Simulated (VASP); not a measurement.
# Pa2C (P-3m1) in VASP: notebook

Pa2C is run at these levels: PBEsol; tasks: single point.

Program: VASP 6.6.1. These are calculated values, not measurements. Logs are shortened: lines on timing, memory, paths and dates and some standing lists are left out, and cuts for length are marked.

**1. The cell of the first run**

Symmetry: P-3m1, No. 164, trigonal system. Conventional cell: a = 3.561 Å, b = 3.561 Å, c = 5.745 Å, α = 90.00°, β = 90.00°, γ = 120.00°. Within 3.3 Å of Pa (site symmetry 3m) lie 3 C at 2.51 Å. Within 3.3 Å of C (site symmetry -3m) lie 6 Pa at 2.51 Å.

**2. Single point, PBEsol, collinear spin**

The input, INCAR:

```
SYSTEM = Pa2C
ALGO = Normal
EDIFF = 1E-6
ENCUT = 520
GGA = PS
ISIF = 2
ISMEAR = 0
ISPIN = 2
LASPH = .TRUE.
LCHARG = .FALSE.
LMAXMIX = 6
LORBIT = 11
LREAL = .FALSE.
LWAVE = .FALSE.
MAGMOM = 2 2 0
NBANDS = 26
NELM = 150
PREC = Accurate
SIGMA = 0.05
```

The input, KPOINTS:

```
k-points
0
G
  6 6 4
  0 0 0
```

The input, POSCAR:

```
Pa2C
1.0
    3.5614787336      0.0000000000      0.0000000000
   -1.7807393668      3.0843310583      0.0000000000
    0.0000000000      0.0000000000      5.7454043720
Pa C
2 1
Direct
    0.3333333333      0.6666666667      0.2520000000
    0.6666666667      0.3333333333      0.7480000000
    0.0000000000      0.0000000000      0.0000000000
```

Potentials or basis: VASP PAW PBE potentials, release 64 (Pa, C).

On the command line:

```bash
cat potpaw_PBE.64/Pa/POTCAR potpaw_PBE.64/C/POTCAR > POTCAR
mpirun -np 1 vasp_std > vasp.out
```

OUTCAR:

```text
SYSTEM = Pa2C
   EDIFF = 1E-6
   ENCUT = 520
   GGA = PS
   ISIF = 2
   ISMEAR = 0
   ISPIN = 2
   LASPH = .TRUE.
   LORBIT = 11
   LREAL = .FALSE.
   NELM = 150
   PREC = Accurate

 ion  position               nearest neighbor table
   1  0.333  0.667  0.252-   3 2.51   3 2.51   3 2.51   2 3.51   2 3.51   2 3.51   2 3.55   2 3.55
                             2 3.55
   2  0.667  0.333  0.748-   3 2.51   3 2.51   3 2.51   1 3.51   1 3.51   1 3.51   1 3.55   1 3.55
                             1 3.55
   3  0.000  0.000  0.000-   1 2.51   2 2.51   1 2.51   2 2.51   2 2.51   1 2.51

  LATTYP: Found a hexagonal cell.
 ALAT       =     3.5614787336
 C/A-ratio  =     1.6132075471

  Lattice vectors:

 A1 = (   3.5614787336,   0.0000000000,   0.0000000000)
 A2 = (  -1.7807393668,   3.0843310583,   0.0000000000)
 A3 = (   0.0000000000,   0.0000000000,   5.7454043720)

Analysis of symmetry for initial positions (statically):
=====================================================================
 Subroutine PRICEL returns:
 Original cell was already a primitive cell.

 Routine SETGRP: Setting up the symmetry group for a
 hexagonal supercell.

 Subroutine GETGRP returns: Found 12 space group operations
 (whereof 12 operations were pure point group operations)
 out of a pool of 24 trial point group operations.

The static configuration has the point symmetry D_3d.

Analysis of symmetry for dynamics (positions and initial velocities):
=====================================================================
 Subroutine PRICEL returns:
 Original cell was already a primitive cell.

 Routine SETGRP: Setting up the symmetry group for a
 hexagonal supercell.

 Subroutine GETGRP returns: Found 12 space group operations
 (whereof 12 operations were pure point group operations)
 out of a pool of 24 trial point group operations.

The dynamic configuration has the point symmetry D_3d.

Analysis of structural, dynamic, and magnetic symmetry:
=====================================================================
 Subroutine PRICEL returns:
 Original cell was already a primitive cell.

 Routine SETGRP: Setting up the symmetry group for a
 hexagonal supercell.

 Subroutine GETGRP returns: Found 12 space group operations
 (whereof 12 operations were pure point group operations)
 out of a pool of 24 trial point group operations.

The overall configuration has the point symmetry D_3d.

 Subroutine INISYM returns: Found 12 space group operations
 (whereof 12 operations are pure point group operations),
 and found     1 'primitive' translations

----------------------------------------------------------------------------------------

                                     Primitive cell

  volume of cell :      63.1120

  direct lattice vectors                    reciprocal lattice vectors
     3.561478734  0.000000000  0.000000000     0.280782247  0.162109706  0.000000000
    -1.780739367  3.084331058  0.000000000     0.000000000  0.324219411  0.000000000
     0.000000000  0.000000000  5.745404372     0.000000000  0.000000000  0.174052153

  length of vectors
     3.561478734  3.561478734  5.745404372     0.324219411  0.324219411  0.174052153

  position of ions in fractional coordinates (direct lattice)
     0.333333333  0.666666667  0.252000000
     0.666666667  0.333333333  0.748000000
     0.000000000  0.000000000  0.000000000

  ion indices of the primitive-cell ions
   primitive index   ion index
                 1           1
                 2           2
                 3           3

----------------------------------------------------------------------------------------

 KPOINTS: k-points

Automatic generation of k-mesh.
 Grid dimensions read from file:
 generate k-points for:    6    6    4

 Generating k-lattice:

  Cartesian coordinates                     Fractional coordinates (reciprocal lattice)
     0.046797041  0.027018284  0.000000000     0.166666667  0.000000000  0.000000000
     0.000000000  0.054036569  0.000000000     0.000000000  0.166666667  0.000000000
     0.000000000  0.000000000  0.043513038     0.000000000  0.000000000  0.250000000

  Length of vectors
     0.054036569  0.054036569  0.043513038

  Shift w.r.t. Gamma in fractional coordinates (k-lattice)
     0.000000000  0.000000000  0.000000000

 Subroutine IBZKPT returns following result:
 ===========================================

 Found     24 irreducible k-points:

 Following reciprocal coordinates:
            Coordinates               Weight
  0.000000  0.000000  0.000000      1.000000
  0.166667 -0.000000  0.000000      6.000000
  0.333333  0.000000  0.000000      6.000000
  0.500000  0.000000  0.000000      3.000000
  0.166667  0.166667  0.000000      6.000000
  0.333333  0.166667  0.000000     12.000000
[... 16 lines left out ...]
  0.333333  0.166667  0.500000     12.000000
  0.333333  0.333333  0.500000      2.000000
   k-points           NKPTS =     24   k-points in BZ     NKDIM =     24   number of bands    NBANDS=     26
   number of dos      NEDOS =    301   number of ions     NIONS =      3
   total plane-waves  NPLWV =  37632
   dimension x,y,z NGX =    28 NGY =   28 NGZ =   48
   dimension x,y,z NGXF=    56 NGYF=   56 NGZF=   96
   ions per type =               2   1
   NGX,Y,Z   is equivalent  to a cutoff of  13.07, 13.07, 13.89 a.u.
   NGXF,Y,Z  is equivalent  to a cutoff of  26.14, 26.14, 27.78 a.u.
 SYSTEM =  Pa2C
   PREC   = accura    normal or accurate (medium, high low for compatibility)
   ISTART =      0    job   : 0-new  1-cont  2-samecut
   ICHARG =      2    charge: 1-file 2-atom 10-const
   ISPIN  =      2    spin polarized calculation?
   LNONCOLLINEAR =      F non collinear calculations
   LSORBIT =      F    spin-orbit coupling
   LASPH  =      T    aspherical Exc in radial PAW
   ENCUT  =  520.0 eV  38.22 Ry    6.18 a.u.   6.62  6.62 10.68*2*pi/ulx,y,z
   NELM   =    150;   NELMIN=  2; NELMDL= -5     # of ELM steps
   EDIFF  = 0.1E-05   stopping-criterion for ELM
   LREAL  =      F    real-space projection
   EDIFFG = 0.1E-04   stopping-criterion for IOM
   NSW    =      0    number of steps for IOM
   IBRION =     -1    ionic relax: 0-MD 1-quasi-New 2-CG
   NFREE  =      0    steps in history (QN), initial steepest desc. (CG)
   ISIF   =      2    stress and relaxation
   ISYM   =      2    0-nonsym 1-usesym 2-fastsym
   POTIM  = 0.5000    time-step for ionic-motion
   TEBEG  =    0.0;   TEEND  =   0.0 temperature during run
   PSTRESS=    0.0 pullay stress
   NELECT =      30.0000    total number of electrons
   NUPDOWN=      -1.0000    fix difference up-down
   EMIN   =  10.00;   EMAX   =-10.00  energy-range for DOS
   EFERMI =   0.00;   METHOD = LEGACY
   ISMEAR =     0;   SIGMA  =   0.05  broadening in eV -4-tet -1-fermi 0-gaus
   EFERMI_NEDOS =   21; number of points for ismear=-14 and -15
   IALGO  =     38    algorithm
   IMIX   =      4    mixing-type and parameters
     AMIX     =   0.40;   BMIX     =  1.00
     AMIX_MAG =   1.60;   BMIX_MAG =  1.00
  volume/ion in A,a.u.               =      21.04       141.97
  Fermi-wavevector in a.u.,A,eV,Ry     =   1.277648  2.414405 22.209943  1.632385
  Thomas-Fermi vector in A             =   2.410236
   LORBIT       =     11    0 simple, 1 ext, 2 COOP (PROOUT), +10 PAW based schemes
   GGA     = PS    functional components
   LHFCALC =     F    Hartree Fock is set to
   AEXX    =    0.0000 exact exchange contribution
   IVDW    =     0    specifies the selected vdW correction
   LEPSILON=     F    determine dielectric tensor
   LRPA    =     F    only Hartree local field effects (RPA)
 spin polarized calculation
 Gauss-broadening in eV      SIGMA  =   0.05
  energy-cutoff  :      520.00
  volume of cell :       63.11
 maximum number of plane-waves:      1737
 NGX is ok and might be reduce to    28
   NGX = 13   NGY = 13   NGZ = 21

 number of electron      29.9999999 magnetization       0.0002524

 Free energy of the ion-electron system (eV)
  ---------------------------------------------------
  ext. energy  EPLUGINS =         0.00000000
  ---------------------------------------------------
  free energy    TOTEN  =       -30.27610824 eV

  energy without entropy =      -30.26643216  energy(sigma->0) =      -30.27127020

 E-fermi :  10.7365     XC(G=0): -11.7488

 val. band max:       10.7335663294   @ k =   0.1667   0.1667   0.0000
 cond. band min:      10.7376432830   @ k =   0.1667   0.1667   0.5000
 fundamental gap:      0.0040769536
 Fermi energy:        10.7364658211

 spin component 1

 k-point     1 :       0.0000    0.0000    0.0000
  band No.  band energies     occupation
      1     -31.3809      1.00000
      2     -31.1809      1.00000
      3      -9.1666      1.00000
      4      -7.0570      1.00000
      5      -7.0570      1.00000
      6      -6.7964      1.00000
[... 18 lines left out ...]
     25      12.6898      0.00000
     26      12.8309      0.00000
[... 643 lines left out ...]
      3      -8.5489      1.00000
      4      -8.5489      1.00000
      5      -8.4119      1.00000
      6      -8.1665      1.00000
[... 18 lines left out ...]
     25      12.3271      0.00000
     26      12.3339      0.00000
 Fermi energy:        10.7364658211

 spin component 2

 k-point     1 :       0.0000    0.0000    0.0000
  band No.  band energies     occupation
      1     -31.3808      1.00000
      2     -31.1809      1.00000
      3      -9.1665      1.00000
      4      -7.0570      1.00000
      5      -7.0570      1.00000
      6      -6.7964      1.00000
[... 18 lines left out ...]
     25      12.6898      0.00000
     26      12.8306      0.00000
[... 644 lines left out ...]
      4      -8.5489      1.00000
      5      -8.4118      1.00000
      6      -8.1665      1.00000
[... 18 lines left out ...]
     25      12.3271      0.00000
     26      12.3340      0.00000

------------------------ aborting loop because EDIFF is reached ----------------------------------------

  FORCE on cell =-STRESS in cart. coord.  units (eV):
  Direction    XX          YY          ZZ          XY          YZ          ZX
  --------------------------------------------------------------------------------------
  -------------------------------------------------------------------------------------
  Total       -4.9867583     -4.9867583     -3.5266717      0.0000000      0.0000000      0.0000000
  in kB     -126.5951193   -126.5951193    -89.5289865      0.0000000      0.0000000      0.0000000
  external PRESSURE =    -114.2397417 kB  Pullay stress =       0.0000000 kB

 VOLUME and BASIS-vectors are now :
 -----------------------------------------------------------------------------
  energy-cutoff  :      520.00
  volume of cell :       63.11
      direct lattice vectors                 reciprocal lattice vectors
     3.561478734  0.000000000  0.000000000     0.280782247  0.162109706  0.000000000
    -1.780739367  3.084331058  0.000000000     0.000000000  0.324219411  0.000000000
     0.000000000  0.000000000  5.745404372     0.000000000  0.000000000  0.174052153

 POSITION                                       TOTAL-FORCE (eV/Angst)
 -----------------------------------------------------------------------------------
     -0.00000      2.05622      1.44784         0.000000      0.000000     -1.130346
      1.78074      1.02811      4.29756        -0.000000     -0.000000      1.130346
      0.00000      0.00000      0.00000        -0.000000      0.000000      0.000000
 -----------------------------------------------------------------------------------
    total drift:                                0.000000     -0.000000     -0.000000

  FREE ENERGIE OF THE ION-ELECTRON SYSTEM (eV)
  ---------------------------------------------------
  free  energy   TOTEN  =       -30.2761082413 eV

  energy  without entropy=      -30.2664321587  energy(sigma->0) =      -30.27127020

 total charge

# of ion       s       p       d       f       tot
--------------------------------------------------
    1        2.207   5.878   1.409   1.247  10.741
    2        2.207   5.878   1.409   1.247  10.741
    3        0.889   1.425   0.000   0.000   2.314
--------------------------------------------------
tot          5.303  13.181   2.819   2.494  23.797

 magnetization (x)

# of ion       s       p       d       f       tot
--------------------------------------------------
    1        0.000   0.000   0.000   0.000   0.000
    2        0.000   0.000   0.000   0.000   0.000
    3       -0.000  -0.000   0.000   0.000  -0.000
--------------------------------------------------
tot          0.000   0.000   0.000   0.000   0.000
```

Run time: 3.8 min. Hardware: 1 thread of AMD EPYC 7R43 (Zen 3), shared host; peak memory 0.21 GiB.

Results:

```yaml
Free_energy: -30.2761 eV
Pressure: -11.4 GPa
Largest_force: 1.130 eV/Å
Band_gap_on_the_k_mesh: zero (filled and empty bands overlap)
Net_moment: 0.00 μB per cell
Valence_electrons_inside_the_program's_atomic_spheres: Pa 10.74; C 2.31
```

Forces on the atoms (eV/Å):
```
Pa   0.000  0.000 -1.130
Pa   0.000  0.000  1.130
C    0.000  0.000  0.000
```

Stress tensor (GPa, compression positive):
```
-12.66   0.00   0.00
  0.00 -12.66   0.00
  0.00   0.00  -8.95
```

Levels at points of the mesh, in eV from the Fermi level:
Spin up:
```tsv
k point	band 13	band 14	band 15	band 16	band 17	band 18
(0.00, 0.00, 0.00)	-1.82	-0.97	-0.06	0.19	0.62	0.62
(0.50, 0.00, 0.00)	-1.99	-0.27	0.07	0.41	0.64	0.76
(0.00, 0.00, 0.50)	-1.73	-0.55	-0.34	0.25	0.56	0.56
(0.50, 0.00, 0.50)	-1.40	-0.86	-0.38	0.66	0.72	0.73
```
Spin down:
| k point | band 11 | band 12 | band 13 | band 14 | band 15 | band 16 | band 17 | band 18 | band 19 | band 20 |
| --- | --- | --- | --- | --- | --- | --- | --- | --- | --- | --- |
| (0.00, 0.00, 0.00) | -2.87 | -2.87 | -1.82 | -0.97 | -0.06 | 0.19 | 0.62 | 0.62 | 0.67 | 0.67 |
| (0.50, 0.00, 0.00) | -2.64 | -2.53 | -1.99 | -0.27 | 0.07 | 0.41 | 0.64 | 0.76 | 0.79 | 0.86 |
| (0.00, 0.00, 0.50) | -2.95 | -2.95 | -1.73 | -0.55 | -0.34 | 0.25 | 0.56 | 0.56 | 0.69 | 0.69 |
| (0.50, 0.00, 0.50) | -3.16 | -2.34 | -1.40 | -0.86 | -0.38 | 0.66 | 0.72 | 0.73 | 0.80 | 0.87 |

Caveat: the cell stands under tension; the PAW data sets were made with another functional, which shifts forces and pressure a little; spin-orbit coupling is left out, which moves the levels of the heavy elements.

**3. Single point, PBEsol, collinear spin**

This run uses another cell than the first one, of 18.97 Å³/atom.

The input, INCAR:

```
ALGO     = Normal         # electronic algorithm
EDIFF    = 1E-6           # SCF threshold, eV
ENCUT    = 520            # plane-wave cutoff, eV
GGA      = PS             # functional
ISIF     = 2              # what is computed and relaxed
ISMEAR   = 0              # smearing method
ISPIN    = 2              # spin polarisation
LASPH    = T              # aspherical terms in the spheres
LCHARG   = T              # write CHGCAR
LELF     = T              # ELF
LMAXMIX  = 6              # l up to which the mixer works
LORBIT   = 11             # projections on sites
LREAL    = F              # projectors in reciprocal space
LVHAR    = T            
LWAVE    = F              # write WAVECAR
MAGMOM   = 0.05 0.05 0    # initial moments
NBANDS   = 26             # bands
NELM     = 150            # most SCF steps
PREC     = Accurate       # precision mode
SIGMA    = 0.05           # smearing width, eV
```

The input, KPOINTS:

```
k-points
0
Gamma
  10 10 6
```

The input, POSCAR:

```
Pa2C
1.0
    3.3389387451      0.0000000000      0.0000000000
   -1.6694693725      2.8916057749      0.0000000000
    0.0000000000      0.0000000000      5.8940978740
Pa C
2 1
Direct
    0.3333333333      0.6666666667      0.2453493156
    0.6666666667      0.3333333333      0.7546506844
    0.0000000000      0.0000000000      0.0000000000
```

Potentials or basis: VASP PAW PBE potentials, release 64 (Pa, C).

On the command line:

```bash
cat potpaw_PBE.64/Pa/POTCAR potpaw_PBE.64/C/POTCAR > POTCAR
mpirun -np 1 vasp_std > vasp.out
```

Wall time 7 min (1 thread of AMD EPYC 7R43 (Zen 3), shared host); peak memory 0.3 GiB.

The run converged. Its results:

```yaml
Free_energy: -30.6474 eV
Pressure: 0.5 GPa
Largest_force: 0.013 eV/Å
Band_gap_on_the_k_mesh: zero (filled and empty bands overlap)
Net_moment: 0.00 μB per cell
Valence_electrons_inside_the_program's_atomic_spheres: Pa 11.05; C 2.40
```

Forces on the atoms (eV/Å):
```
Pa   0.000  0.000  0.013
Pa   0.000  0.000 -0.013
C    0.000  0.000  0.000
```

Stress tensor (GPa, compression positive):
```
0.50 0.00 0.00
0.00 0.50 0.00
0.00 0.00 0.39
```

Levels at points of the mesh, in eV from the Fermi level:
Spin up:
```tsv
k point	band 13	band 14	band 15	band 16	band 17	band 18
(0.00, 0.00, 0.00)	-1.71	-1.10	-0.31	0.08	0.79	0.95
(0.50, 0.00, 0.00)	-2.53	-0.45	-0.04	0.47	0.85	0.90
(0.00, 0.00, 0.50)	-1.80	-0.65	-0.51	0.00	0.87	0.87
(0.50, 0.00, 0.50)	-2.01	-0.91	-0.49	0.85	0.87	0.93
```
Spin down:
```tsv
k point	band 13	band 14	band 15	band 16	band 17	band 18
(0.00, 0.00, 0.00)	-1.71	-1.10	-0.31	0.08	0.79	0.95
(0.50, 0.00, 0.00)	-2.53	-0.45	-0.04	0.47	0.85	0.90
(0.00, 0.00, 0.50)	-1.80	-0.65	-0.52	0.00	0.87	0.87
(0.50, 0.00, 0.50)	-2.01	-0.91	-0.49	0.85	0.87	0.93
```

Caveat: the PAW data sets were made with another functional, which shifts forces and pressure a little; spin-orbit coupling is left out, which moves the levels of the heavy elements.
